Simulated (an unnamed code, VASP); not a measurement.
**Two plane-wave programs on InBAs2**

```xyz
4
Lattice="3.6812 0.0000 0.0000 0.0000 3.6812 0.0000 0.0000 0.0000 5.6422" Properties=species:S:1:pos:R:3 pbc="T T T"
B     0.0000    0.0000    0.0000
As    0.0000    1.8406    1.0967
As    1.8406    0.0000    4.5454
In    1.8406    1.8406    2.8211
```

Alike in both runs: task single point; functional r2SCAN; k mesh 6 × 6 × 4; occupations fermi-dirac, width 0.02 eV; no spin polarisation.

```csv
,VASP,unnamed code
version,VASP 6.6.1,unnamed code
potentials or method,"VASP PAW PBE potentials, release 64 (B, As_d, In_d)","plane waves, PAW"
plane-wave cutoff (eV),620,500
valence electrons in the cell,46,46
```

The unnamed code gave:

```
pressure (GPa)                     : 6.0
rms of the force components (eV/Å) : 0.059
```

Problem. Estimate VASP's values.

Solution. Pressure (GPa): 6.1; rms of the force components (eV/Å): 0.058.

VASP's potentials were made for PBE, not for r2SCAN. With one functional, cell and mesh, what is left measures potentials, basis and numerics.

How long it took:

- unnamed code: 2.8 s of wall time on 2 threads of an AMD EPYC 9R45 (Zen 5), started by `dft run input.yaml --threads 2 --pin off --max-ram 2764MiB --backend cpu --events-out ev --progress --plain --runs-dir out`.

Each time is that of a single run on a shared host, so it is rough. A time includes anything else that the run computed. The unnamed code was a development build.
